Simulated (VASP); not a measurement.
# Al5TlCl2 (P4mm) in VASP: notebook

The runs below take Al5TlCl2 through single point, with PBE.

Everything below comes from runs of VASP 6.6.1. Logs are shortened: lines on timing, memory, paths and dates and some standing lists are left out, and cuts for length are marked.

## Step 1: The cell of the first run

Symmetry: P4mm, No. 99, tetragonal system. Conventional cell: a = 6.075 Å, b = 6.075 Å, c = 6.562 Å, α = 90.00°, β = 90.00°, γ = 90.00°. Al (site symmetry m) has 5 Al at 2.58 to 3.34 Å and 2 Cl at 3.06 Å within 3.4 Å. Within 3.4 Å of Al (site symmetry 4mm) lie 4 Al at 2.58 Å and 1 Tl at 2.89 Å. Tl (site symmetry 4mm) has 6 Al at 2.89 to 3.67 Å and 4 Cl at 3.07 Å within 3.8 Å. Within 4.0 Å of Cl (site symmetry 2mm) lie 4 Al at 3.06 Å and 2 Tl at 3.07 Å.

The cell was generated, and may not be a known phase.

## Step 2: Single point, PBE

INCAR reads:

```
PREC = Accurate
ENCUT = 520
EDIFF = 1E-6
ISMEAR = 0
SIGMA = 0.1
LREAL = F
LASPH = T
NELM = 100
ALGO = Normal
ISIF = 2
LWAVE = F
LCHARG = F
GGA = PE
NBANDS = 31
```

KPOINTS reads:

```
Automatic mesh
0
Gamma
  4 4 4
```

POSCAR reads:

```
Al5TlCl2
1.0
    6.0752290645      0.0000000000      0.0000000000
    0.0000000000      6.0752290645      0.0000000000
    0.0000000000      0.0000000000      6.5622317977
Al Tl Cl
5 1 2
Direct
    0.7751508015      0.7751508015      0.6644639104
    0.2248491985      0.2248491985      0.6644639104
    0.2248491985      0.7751508015      0.6644639104
    0.7751508015      0.2248491985      0.6644639104
    0.5000000000      0.5000000000      0.8228374395
    0.5000000000      0.5000000000      1.2629413314
    0.5000000000      0.0000000000      0.3333859188
    0.0000000000      0.5000000000      0.3333859188
```

Potentials or basis: VASP PAW PBE potentials, release 64 (Al, Tl_d, Cl).

The run is started by

```
$ cat potpaw_PBE.64/Al/POTCAR potpaw_PBE.64/Tl_d/POTCAR potpaw_PBE.64/Cl/POTCAR > POTCAR
$ mpirun -np 1 vasp_std > vasp.out
```

OUTCAR:

```text
PREC = Accurate
   ENCUT = 520
   EDIFF = 1E-6
   ISMEAR = 0
   LREAL = F
   LASPH = T
   NELM = 100
   ISIF = 2
   GGA = PE

 ion  position               nearest neighbor table
   1  0.775  0.775  0.664-   5 2.58   4 2.73   3 2.73   4 3.34   3 3.34   6 3.54
   2  0.225  0.225  0.664-   5 2.58   4 2.73   3 2.73   3 3.34   4 3.34   6 3.54
   3  0.225  0.775  0.664-   5 2.58   2 2.73   1 2.73   1 3.34   2 3.34   6 3.54
   4  0.775  0.225  0.664-   5 2.58   2 2.73   1 2.73   1 3.34   2 3.34   6 3.54
   5  0.500  0.500  0.823-   1 2.58   2 2.58   3 2.58   4 2.58   6 2.89   6 3.67
   6  0.500  0.500  0.263-   5 2.89   7 3.07   8 3.07   7 3.07   8 3.07   2 3.54   3 3.54   4 3.54
                             1 3.54   5 3.67
   7  0.500  0.000  0.333-   6 3.07   6 3.07
   8  0.000  0.500  0.333-   6 3.07   6 3.07

  LATTYP: Found a simple tetragonal cell.
 ALAT       =     6.0752290645
 C/A-ratio  =     1.0801620364

  Lattice vectors:

 A1 = (   6.0752290645,   0.0000000000,   0.0000000000)
 A2 = (   0.0000000000,   6.0752290645,   0.0000000000)
 A3 = (   0.0000000000,   0.0000000000,   6.5622317977)

Analysis of symmetry for initial positions (statically):
=====================================================================
 Subroutine PRICEL returns:
 Original cell was already a primitive cell.

 Routine SETGRP: Setting up the symmetry group for a
 simple tetragonal supercell.

 Subroutine GETGRP returns: Found  8 space group operations
 (whereof  8 operations were pure point group operations)
 out of a pool of 16 trial point group operations.

The static configuration has the point symmetry C_4v.

Analysis of symmetry for dynamics (positions and initial velocities):
=====================================================================
 Subroutine PRICEL returns:
 Original cell was already a primitive cell.

 Routine SETGRP: Setting up the symmetry group for a
 simple tetragonal supercell.

 Subroutine GETGRP returns: Found  8 space group operations
 (whereof  8 operations were pure point group operations)
 out of a pool of 16 trial point group operations.

The dynamic configuration has the point symmetry C_4v.

 Subroutine INISYM returns: Found  8 space group operations
 (whereof  8 operations are pure point group operations),
 and found     1 'primitive' translations

----------------------------------------------------------------------------------------

                                     Primitive cell

  volume of cell :     242.2015

  direct lattice vectors                    reciprocal lattice vectors
     6.075229065  0.000000000  0.000000000     0.164602847  0.000000000  0.000000000
     0.000000000  6.075229065  0.000000000     0.000000000  0.164602847  0.000000000
     0.000000000  0.000000000  6.562231798     0.000000000  0.000000000  0.152387180

  length of vectors
     6.075229065  6.075229065  6.562231798     0.164602847  0.164602847  0.152387180

  position of ions in fractional coordinates (direct lattice)
     0.775150801  0.775150801  0.664463910
     0.224849199  0.224849199  0.664463910
     0.224849199  0.775150801  0.664463910
     0.775150801  0.224849199  0.664463910
     0.500000000  0.500000000  0.822837439
     0.500000000  0.500000000  0.262941331
     0.500000000  0.000000000  0.333385919
     0.000000000  0.500000000  0.333385919

  ion indices of the primitive-cell ions
   primitive index   ion index
                 1           1
                 2           2
                 3           3
                 4           4
                 5           5
                 6           6
                 7           7
                 8           8

----------------------------------------------------------------------------------------

 KPOINTS: Automatic mesh

Automatic generation of k-mesh.
 Grid dimensions read from file:
 generate k-points for:    4    4    4

 Generating k-lattice:

  Cartesian coordinates                     Fractional coordinates (reciprocal lattice)
     0.041150712  0.000000000  0.000000000     0.250000000  0.000000000  0.000000000
     0.000000000  0.041150712  0.000000000     0.000000000  0.250000000  0.000000000
     0.000000000  0.000000000  0.038096795     0.000000000  0.000000000  0.250000000

  Length of vectors
     0.041150712  0.041150712  0.038096795

  Shift w.r.t. Gamma in fractional coordinates (k-lattice)
     0.000000000  0.000000000  0.000000000

 Subroutine IBZKPT returns following result:
 ===========================================

 Found     18 irreducible k-points:

 Following reciprocal coordinates:
            Coordinates               Weight
  0.000000  0.000000  0.000000      1.000000
  0.250000  0.000000  0.000000      4.000000
  0.500000  0.000000  0.000000      2.000000
  0.250000  0.250000  0.000000      4.000000
  0.500000  0.250000  0.000000      4.000000
  0.500000  0.500000  0.000000      1.000000
[... 10 lines left out ...]
  0.500000  0.250000  0.500000      4.000000
  0.500000  0.500000  0.500000      1.000000
   k-points           NKPTS =     18   k-points in BZ     NKDIM =     18   number of bands    NBANDS=     31
   number of dos      NEDOS =    301   number of ions     NIONS =      8
   total plane-waves  NPLWV = 115200
   dimension x,y,z NGX =    48 NGY =   48 NGZ =   50
   dimension x,y,z NGXF=    96 NGYF=   96 NGZF=  100
   ions per type =               5   1   2
   NGX,Y,Z   is equivalent  to a cutoff of  13.13, 13.13, 12.67 a.u.
   NGXF,Y,Z  is equivalent  to a cutoff of  26.27, 26.27, 25.33 a.u.
 SYSTEM =  unknown system
   PREC   = accura    normal or accurate (medium, high low for compatibility)
   ISTART =      0    job   : 0-new  1-cont  2-samecut
   ICHARG =      2    charge: 1-file 2-atom 10-const
   ISPIN  =      1    spin polarized calculation?
   LNONCOLLINEAR =      F non collinear calculations
   LSORBIT =      F    spin-orbit coupling
   LASPH  =      T    aspherical Exc in radial PAW
   ENCUT  =  520.0 eV  38.22 Ry    6.18 a.u.  11.30 11.30 12.20*2*pi/ulx,y,z
   NELM   =    100;   NELMIN=  2; NELMDL= -5     # of ELM steps
   EDIFF  = 0.1E-05   stopping-criterion for ELM
   LREAL  =      F    real-space projection
   EDIFFG = 0.1E-04   stopping-criterion for IOM
   NSW    =      0    number of steps for IOM
   IBRION =     -1    ionic relax: 0-MD 1-quasi-New 2-CG
   NFREE  =      0    steps in history (QN), initial steepest desc. (CG)
   ISIF   =      2    stress and relaxation
   ISYM   =      2    0-nonsym 1-usesym 2-fastsym
   POTIM  = 0.5000    time-step for ionic-motion
   TEBEG  =    0.0;   TEEND  =   0.0 temperature during run
   PSTRESS=    0.0 pullay stress
   NELECT =      42.0000    total number of electrons
   NUPDOWN=      -1.0000    fix difference up-down
   EMIN   =  10.00;   EMAX   =-10.00  energy-range for DOS
   EFERMI =   0.00;   METHOD = LEGACY
   ISMEAR =     0;   SIGMA  =   0.10  broadening in eV -4-tet -1-fermi 0-gaus
   EFERMI_NEDOS =   21; number of points for ismear=-14 and -15
   IALGO  =     38    algorithm
   IMIX   =      4    mixing-type and parameters
     AMIX     =   0.40;   BMIX     =  1.00
     AMIX_MAG =   1.60;   BMIX_MAG =  1.00
  volume/ion in A,a.u.               =      30.28       204.31
  Fermi-wavevector in a.u.,A,eV,Ry     =   0.912919  1.725167 11.339385  0.833421
  Thomas-Fermi vector in A             =   2.037371
   LORBIT       =      0    0 simple, 1 ext, 2 COOP (PROOUT), +10 PAW based schemes
   GGA     = PE    functional components
   LHFCALC =     F    Hartree Fock is set to
   AEXX    =    0.0000 exact exchange contribution
   IVDW    =     0    specifies the selected vdW correction
   LEPSILON=     F    determine dielectric tensor
   LRPA    =     F    only Hartree local field effects (RPA)
 non-spin polarized calculation
 Gauss-broadening in eV      SIGMA  =   0.10
  energy-cutoff  :      520.00
  volume of cell :      242.20
 maximum number of plane-waves:      6576
 NGX is ok and might be reduce to    48

 number of electron      42.0000006 magnetization

 Free energy of the ion-electron system (eV)
  ---------------------------------------------------
  ext. energy  EPLUGINS =         0.00000000
  ---------------------------------------------------
  free energy    TOTEN  =       -23.67843551 eV

  energy without entropy =      -23.66290635  energy(sigma->0) =      -23.67067093

 E-fermi :   2.8697     XC(G=0):  -7.7497

 val. band max:        2.8531173157   @ k =   0.0000   0.0000   0.5000
 cond. band min:       2.8898128922   @ k =   0.5000   0.5000   0.5000
 fundamental gap:      0.0366955765
 Fermi energy:         2.8697273486

 k-point     1 :       0.0000    0.0000    0.0000
  band No.  band energies     occupation
      1     -12.8560      2.00000
      2     -12.7178      2.00000
      3      -8.5249      2.00000
      4      -8.4951      2.00000
      5      -8.4895      2.00000
      6      -8.4895      2.00000
[... 23 lines left out ...]
     30       7.0805      0.00000
     31       7.1002      0.00000

 k-point     2 :       0.2500    0.0000    0.0000
  band No.  band energies     occupation
      1     -12.8283      2.00000
      2     -12.7286      2.00000
      3      -8.5345      2.00000
      4      -8.4968      2.00000
      5      -8.4893      2.00000
      6      -8.4886      2.00000
[... 23 lines left out ...]
     30       6.8868      0.00000
     31       7.1452      0.00000

 k-point     3 :       0.5000    0.0000    0.0000
  band No.  band energies     occupation
      1     -12.7861      2.00000
      2     -12.7534      2.00000
      3      -8.5502      2.00000
      4      -8.4984      2.00000
      5      -8.4891      2.00000
      6      -8.4806      2.00000
[... 23 lines left out ...]
     30       6.5856      0.00000
     31       7.0398      0.00000

 k-point     4 :       0.2500    0.2500    0.0000
  band No.  band energies     occupation
      1     -12.8046      2.00000
      2     -12.7346      2.00000
      3      -8.5373      2.00000
      4      -8.5088      2.00000
      5      -8.4985      2.00000
      6      -8.4832      2.00000
[... 23 lines left out ...]
     30       6.9232      0.00000
     31       7.5538      0.00000

 k-point     5 :       0.5000    0.2500    0.0000
  band No.  band energies     occupation
      1     -12.7689      2.00000
      2     -12.7524      2.00000
      3      -8.5500      2.00000
      4      -8.5227      2.00000
      5      -8.5002      2.00000
      6      -8.4805      2.00000
[... 23 lines left out ...]
     30       6.8162      0.00000
     31       7.0490      0.00000
[... 338 lines left out ...]
     30       6.8591      0.00000
     31       7.6135      0.00000

 k-point    16 :       0.2500    0.2500    0.5000
  band No.  band energies     occupation
      1     -12.8031      2.00000
      2     -12.7338      2.00000
      3      -8.5244      2.00000
      4      -8.5098      2.00000
      5      -8.4983      2.00000
      6      -8.4838      2.00000
[... 23 lines left out ...]
     30       7.3705      0.00000
     31       7.4696      0.00000

 k-point    17 :       0.5000    0.2500    0.5000
  band No.  band energies     occupation
      1     -12.7678      2.00000
      2     -12.7513      2.00000
      3      -8.5431      2.00000
      4      -8.5184      2.00000
      5      -8.5000      2.00000
      6      -8.4823      2.00000
[... 23 lines left out ...]
     30       6.6205      0.00000
     31       7.2692      0.00000

 k-point    18 :       0.5000    0.5000    0.5000
  band No.  band energies     occupation
      1     -12.7503      2.00000
      2     -12.7503      2.00000
      3      -8.5560      2.00000
      4      -8.5367      2.00000
      5      -8.5017      2.00000
      6      -8.4821      2.00000
[... 23 lines left out ...]
     30       6.4680      0.00000
     31       6.4680      0.00000

------------------------ aborting loop because EDIFF is reached ----------------------------------------

  FORCE on cell =-STRESS in cart. coord.  units (eV):
  Direction    XX          YY          ZZ          XY          YZ          ZX
  --------------------------------------------------------------------------------------
  -------------------------------------------------------------------------------------
  Total        0.0360715      0.0360715      0.3246364      0.0000000      0.0000000      0.0000000
  in kB        0.2386150      0.2386150      2.1474888      0.0000000      0.0000000      0.0000000
  external PRESSURE =       0.8749063 kB  Pullay stress =       0.0000000 kB

 VOLUME and BASIS-vectors are now :
 -----------------------------------------------------------------------------
  energy-cutoff  :      520.00
  volume of cell :      242.20
      direct lattice vectors                 reciprocal lattice vectors
     6.075229065  0.000000000  0.000000000     0.164602847  0.000000000  0.000000000
     0.000000000  6.075229065  0.000000000     0.000000000  0.164602847  0.000000000
     0.000000000  0.000000000  6.562231798     0.000000000  0.000000000  0.152387180

 POSITION                                       TOTAL-FORCE (eV/Angst)
 -----------------------------------------------------------------------------------
      4.70922      4.70922      4.36037        -0.009057     -0.009057      0.000156
      1.36601      1.36601      4.36037         0.009057      0.009057      0.000156
      1.36601      4.70922      4.36037         0.009057     -0.009057      0.000156
      4.70922      1.36601      4.36037        -0.009057      0.009057      0.000156
      3.03761      3.03761      5.39965        -0.000000     -0.000000      0.004483
      3.03761      3.03761      1.72548        -0.000000      0.000000     -0.013732
      3.03761      0.00000      2.18776         0.000000      0.000000      0.004312
      0.00000      3.03761      2.18776         0.000000      0.000000      0.004312
 -----------------------------------------------------------------------------------
    total drift:                                0.000000      0.000000     -0.000209

  FREE ENERGIE OF THE ION-ELECTRON SYSTEM (eV)
  ---------------------------------------------------
  free  energy   TOTEN  =       -23.6784355147 eV

  energy  without entropy=      -23.6629063492  energy(sigma->0) =      -23.67067093
```

Run time: 2.1 min. Hardware: 1 thread of Intel Xeon Platinum 8488C (Sapphire Rapids), shared host; peak memory 0.39 GiB.

What came out:

* Free energy: -23.6784 eV
* Pressure: 0.1 GPa
* Largest force: 0.014 eV/Å
* Band gap on the k mesh: zero (bands 21 and 22 overlap by 1.13 eV)

Forces on the atoms (eV/Å):
```
Al  -0.009 -0.009  0.000
Al   0.009  0.009  0.000
Al   0.009 -0.009  0.000
Al  -0.009  0.009  0.000
Al   0.000  0.000  0.004
Tl   0.000  0.000 -0.014
Cl   0.000  0.000  0.004
Cl   0.000  0.000  0.004
```

Levels at points of the mesh, in eV from the Fermi level:
```csv
k point,band 17,band 18,band 19,band 20,band 21,band 22,band 23,band 24,band 25,band 26
"(0.00, 0.00, 0.00)",-3.13,-3.13,-1.47,-1.03,-0.34,-0.34,-0.27,1.13,1.80,1.80
"(0.50, 0.00, 0.00)",-2.73,-2.26,-2.07,-1.78,-1.38,0.78,1.00,2.00,2.11,2.60
"(0.50, 0.50, 0.00)",-3.44,-3.11,-1.00,0.46,0.46,0.79,1.17,1.17,1.70,2.15
"(0.00, 0.00, 0.50)",-3.34,-3.34,-0.67,-0.36,-0.36,-0.24,-0.02,0.82,2.08,2.08
"(0.50, 0.00, 0.50)",-2.88,-2.39,-1.82,-1.72,0.14,0.66,1.06,1.57,1.98,2.25
"(0.50, 0.50, 0.50)",-3.00,-2.28,0.02,0.02,0.75,0.80,0.80,1.04,1.56,1.63
```

Caveat: spin-orbit coupling is left out, which moves the levels of the heavy elements.

[end of part 1 of 2]

The gap in the log of VASP goes by the Fermi energy; the results here count the filled bands.